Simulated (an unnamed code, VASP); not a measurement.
**Zr3Cd2: VASP beside the unnamed code**

```
Zr Cd
1.0
     5.59457    0.00000    0.00000
     0.00000    5.21179    0.00000
     0.00000    0.00000    5.59603
Zr Cd
3 2
Direct
  0.00000 0.00000 0.50000
  0.50000 0.00000 0.00000
  0.00000 0.00000 0.00000
  0.50000 0.50000 0.50000
  0.50000 0.00000 0.50000
```

Alike in both runs: functional PBE; k mesh 8 × 6 × 6; occupations gaussian, width 0.1 eV; no spin polarisation.

The unnamed code relaxed the structure, and its values are those at the end. VASP's run is a single point on that final structure, the one shown.

|  | VASP | unnamed code |
| --- | --- | --- |
| version | VASP 6.6.1 | unnamed code |
| potentials or method | VASP PAW PBE potentials, release 64 (Zr_sv, Cd) | scalar-relativistic, plane waves, PAW |
| plane-wave cutoff (eV) | 520 | 420 |
| valence electrons in the cell | 60 | 76 |

|  | VASP | unnamed code | unnamed code less VASP |
| --- | --- | --- | --- |
| gap on the k mesh at the Fermi level (eV) | none | none | - |
| pressure (GPa) | 0.2 | 0.0 | -0.17 |

A gap of «none» marks a metal or a gap that the smearing closes. VASP's potentials hold 60 valence electrons a cell and the unnamed code's 76, so a difference there can come from the potentials and not from the codes.

How long it took:

|  | VASP | unnamed code |
| --- | --- | --- |
| wall time | not given | 12 min |
| run on | 1 core | 1 thread |
| processor | Intel Xeon 6975P-C (Granite Rapids) | Arm Neoverse V1 |
| launch command | `mpirun -np 1 vasp_std > vasp.out` | `dft run input.yaml --threads 1 --pin off --max-ram 2560MiB --backend cpu --events-out ev --progress --plain --runs-dir out` |

Each run was timed once on a shared host, so it is rough. The unnamed code's time covers its whole relaxation, of 11 steps. The unnamed code was a development build. These times show the scale of the cost.
